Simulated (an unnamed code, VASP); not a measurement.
## Ge in VASP and in the unnamed code

Contents of INCAR:

```
  ALGO = Normal
  DIPOL = 0.5 0.5 0.377
  EDIFF = 1E-6
  ENCUT = 520
  GGA = PE
  IDIPOL = 3
  ISIF = 2
  ISMEAR = 0
  IVDW = 12
  LASPH = T
  LCHARG = F
  LDIPOL = T
  LREAL = F
  LWAVE = F
  NBANDS = 36
  NELM = 80
  PREC = Accurate
  SIGMA = 0.1
```

File KPOINTS:

```
k-points
0
Gamma
  9 9 1
```

The input POSCAR:

```
Ge
1.0
    4.0226895311      0.0000000000      0.0000000000
   -2.0113447656      3.4837513255      0.0000000000
    0.0000000000      0.0000000000     18.8685220517
Ge
4
Direct
    0.3333333333      0.6666666667      0.2747571332
    0.6666666667      0.3333333333      0.2384924472
    0.7777777778      0.7777777778      0.5150653573
    0.4444444444      1.1111111111      0.4788006714
```

Input for the unnamed code:

```yaml
crystal:
  lattice:
    - [4.0226895311, 0.0, 0.0]
    - [-2.0113447656, 3.4837513255, 0.0]
    - [0.0, 0.0, 18.8685220517]
  atoms:
    - { symbol: Ge, position: [0.3333333333, 0.6666666667, 0.2747571332] }
    - { symbol: Ge, position: [0.6666666667, 0.3333333333, 0.2384924472] }
    - { symbol: Ge, position: [0.7777777778, 0.7777777778, 0.5150653573] }
    - { symbol: Ge, position: [0.4444444444, 1.1111111111, 0.4788006714] }
basis:
  ecutwfc: 420
kpoints:
  mp_grid: { grid: [9, 9, 1] }
hamiltonian:
  xc: pbe
  pseudopotentials: { kind: paw, paw: { folder: soft_1 } }
  dispersion: d3bj
scf:
  occupations: { method: gaussian, width: 0.1 }
output:
  forces: true
  eigenvalues: true
efield:
  axis: 3
  dipole_correction: true
  ramp_width: 0.04
```

Alike in both runs: task single point; functional PBE; dispersion D3(BJ); k mesh 9 × 9 × 1; occupations gaussian, width 0.1 eV; no spin polarisation.

|  | VASP | unnamed code |
| --- | --- | --- |
| version | VASP 6.6.1 | unnamed code |
| potentials or method | VASP PAW PBE potentials, release 64 (Ge_d) | scalar-relativistic, plane waves, PAW |
| plane-wave cutoff (eV) | 520 | 420 |
| valence electrons in the cell | 56 | 56 |

The unnamed code gave:

- gap on the k mesh at the Fermi level (eV): 0.28
- least direct gap on the mesh (eV): 0.28
- rms of the force components (eV/Å): 0.072

Problem. What did VASP give for the same quantities?

Solution. gap on the k mesh at the Fermi level (eV): 0.28; least direct gap on the mesh (eV): 0.28; rms of the force components (eV/Å): 0.071.

Atom by atom the forces differ by 0.001 eV/Å (rms over components).

Run times:

|  | VASP | unnamed code |
| --- | --- | --- |
| wall time | not given | 32 s |
| run on | 1 core | 1 thread |
| processor | Intel Xeon Platinum 8488C (Sapphire Rapids) | Arm Neoverse V1 |
| launch command | `mpirun -np 1 vasp_std > vasp.out` | `dft run input.yaml --threads 1 --pin off --max-ram 3072MiB --backend cpu --events-out ev --progress --plain --runs-dir out` |

Each time is that of a single run on a shared host, so it is rough. A time includes anything else that the run computed. The unnamed code was a development build.
